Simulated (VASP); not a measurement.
## PtSe2: single point with LDA

PtSe2:

```
CELL_PARAMETERS angstrom
3.72866 0.00000 0.00000
-1.86433 3.22911 0.00000
0.00000 0.00000 5.27703
ATOMIC_POSITIONS crystal
Pt 0.00000 0.00000 0.00000
Se 0.33333 0.66667 0.24622
Se 0.66667 0.33333 0.75378
```

```json
{
 "Program": "VASP 6.6.1",
 "Task": "single point",
 "Functional": "LDA",
 "Potentials or basis": "VASP PAW LDA potentials, release 64 (Pt, Se)",
 "Cutoff": "500 eV",
 "k mesh": "6 × 6 × 2",
 "Occupations": "fermi-dirac, width 0.02 eV",
 "Spin": "no spin polarisation"
}
```

The pressure is -3.1 GPa. The largest force is 0.142 eV/Å and the band gap on the k mesh is zero (bands 11 and 12 overlap by 0.21 eV).

Forces in eV/Å, atoms in the order of the input:
```
Pt   0.000  0.000  0.000
Se   0.000  0.000 -0.142
Se   0.000  0.000  0.142
```

Stress tensor (GPa, compression positive):
```
-2.72  0.00  0.00
 0.00 -2.72  0.00
 0.00  0.00 -3.84
```

Levels at points of the mesh, in eV from the Fermi level:
```csv
k point,band 7,band 8,band 9,band 10,band 11,band 12,band 13,band 14,band 15,band 16
"(0.00, 0.00, 0.00)",-3.85,-2.52,-0.95,-0.95,0.23,1.56,1.56,3.79,3.88,7.37
"(0.50, 0.00, 0.00)",-3.51,-3.31,-3.26,-3.22,-2.88,0.70,2.20,4.62,5.63,6.94
"(0.00, 0.00, 0.50)",-3.87,-2.89,-1.73,-1.29,-1.29,2.21,2.21,4.72,6.01,6.96
"(0.50, 0.00, 0.50)",-3.42,-3.32,-3.05,-2.67,-1.46,1.10,1.47,4.23,4.68,6.86
```

Wall time 19 s on 1 thread of Intel(R) Xeon(R) Processor (Emerald Rapids), with other jobs on the host, peak memory 0.16 GiB.

Caveat: the k points lie up to 0.60 Å⁻¹ apart; spin-orbit coupling is left out, which moves the levels of the heavy elements.
